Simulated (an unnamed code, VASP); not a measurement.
# AlN in VASP and in the unnamed code

```xyz
2
Lattice="0.0000 1.9384 1.9780 1.9384 0.0000 1.9780 1.9384 1.9384 0.0000" Properties=species:S:1:pos:R:3 pbc="T T T"
Al    0.0000    0.0000    0.0000
N     1.9384    1.9384    1.9780
```

Change from the starting cell: equal xx and yy strain of -2 %.

Alike in both runs: task single point; functional LDA; k mesh 12 × 12 × 12; occupations fermi-dirac, width 0.01 eV; no spin polarisation.

|  | VASP | unnamed code |
| --- | --- | --- |
| version | VASP 6.6.1 | unnamed code |
| potentials or method | VASP PAW LDA potentials, release 64 (Al, N), cutoff 600 eV | all-electron LAPW, scalar-relativistic |

VASP gave:

- gap on the k mesh at the Fermi level (eV): 4.83
- pressure (GPa): 27.7
- traceless stress, the component that is largest in VASP (GPa): -6.48

Task: Estimate the unnamed code's values.

Result: gap on the k mesh at the Fermi level (eV): 4.85; pressure (GPa): 26.8; traceless stress, the component that is largest in VASP (GPa): -6.35.

LDA's correlation is that of Perdew and Zunger in VASP and of Perdew and Wang (1992) in the unnamed code. The unnamed code ran all-electron here, and VASP with PAW potentials.

Cost of the runs:

|  | VASP | unnamed code |
| --- | --- | --- |
| wall time | not given | 15 s |
| run on | 1 core | 1 thread |
| processor | Intel Xeon 8259CL | Arm Neoverse V2 |
| launch command | `mpirun -np 1 vasp_std > vasp.out` | `dft run input.yaml --threads 1 --pin off --max-ram 3072MiB --backend cpu --events-out ev --progress --plain --runs-dir out` |

Each run was timed once on a host shared with other jobs, which can slow it. A run may also have computed things that aren't shown. The unnamed code was a development build. These times show the scale of the cost.
